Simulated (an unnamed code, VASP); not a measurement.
## Two plane-wave programs on KV2I3O13

```xyz
38
Lattice="-7.0680 5.1005 4.0319 7.0680 -5.1005 4.0319 7.0680 5.1005 -4.0319" Properties=species:S:1:pos:R:3 pbc="T T T"
K     3.5340   -1.1079    3.7472
K     3.5340    6.2084   -0.2847
V    -1.8132    4.9005    4.1559
V     8.8812    0.2000    0.1240
V    -5.2548    4.9005    4.1559
V    12.3228    0.2000    0.1240
I    -3.5340    7.3595    2.0981
I     3.5340    2.8415    2.0981
I     7.1766    2.5365    1.9962
I    -0.1086    2.5640    6.0281
I    -0.1086    2.5365    1.9962
I     0.1086    7.6645    1.9962
O    -2.1168    6.3028    2.7754
O     2.1168    3.8982    2.7754
O     2.1168    1.2023    6.8073
O     4.9512    3.8982    2.7754
O     3.5340    1.5469    4.4614
O     3.5340    3.5536    0.4295
O     5.6595    1.5906    1.4756
O     8.4765   -1.5906    1.4756
O     1.4085    1.5906    1.4756
O     5.6595    3.5099   -2.5563
O     8.4659    1.1520    1.7625
O     5.6701   -1.1520    1.7625
O    -1.3979    1.1520    1.7625
O     8.4659    3.9485   -2.2694
O     7.5234    3.5080    0.5110
O    -0.4554    1.5925    4.5429
O    -0.4554    3.5080    0.5110
O     0.4554    6.6930    0.5110
O    -2.1241    3.6295    3.1862
O     9.1921    1.4710   -0.8457
O    -4.9439    3.6295    3.1862
O    12.0119    1.4710   -0.8457
O     3.5340    0.1244    0.7411
O    10.6020   -0.1244    0.7411
O     0.0000    5.1005    3.7843
O     0.0000    0.0000    7.8162
```

Alike in both runs: functional PBE; k mesh 4 × 4 × 4; occupations fermi-dirac, width 0.02 eV; no spin polarisation.

The unnamed code relaxed the structure, and its values are those at the end. VASP's run is a single point on that final structure, the one shown.

|  | VASP | unnamed code |
| --- | --- | --- |
| version | VASP 6.6.1 | unnamed code |
| potentials or method | VASP PAW PBE potentials, release 64 (K_sv, V_sv, I, O) | plane-wave PAW, scalar-relativistic |
| plane-wave cutoff (eV) | 520 | 420 |
| valence electrons in the cell | 268 | 328 |

|  | VASP | unnamed code | unnamed code less VASP |
| --- | --- | --- | --- |
| gap on the k mesh at the Fermi level (eV) | 1.52 | 1.53 | +0.011 |
| pressure (GPa) | 0.3 | 0.3 | -0.03 |
| rms of the force components (eV/Å) | 0.089 | 0.009 | -0.0802 |

VASP's potentials hold 268 valence electrons a cell and the unnamed code's 328, so a difference there can come from the potentials and not from the codes. The unnamed code's warnings: stress scf threshold loose.

Neither program's run includes spin-orbit coupling.

Cost of the runs:

|  | unnamed code | VASP |
| --- | --- | --- |
| wall time | 8.4 min | not given |
| run on | 4 threads | 1 MPI rank |
| processor | Arm Neoverse V1 | AMD EPYC 7R13 (Zen 3) |
| GPUs | none | 1 NVIDIA H100 GPU |
| launch command | `dft run input.yaml --threads 4 --pin off --max-ram 8192MiB --backend cpu --events-out ev --progress --plain --runs-dir out` | `mpirun -np 1 vasp_std > vasp.out` |

Each run was timed once on a shared host, so it is rough. The unnamed code's time covers its whole relaxation, of 7 steps. The unnamed code was a development build. These times show the scale of the cost.
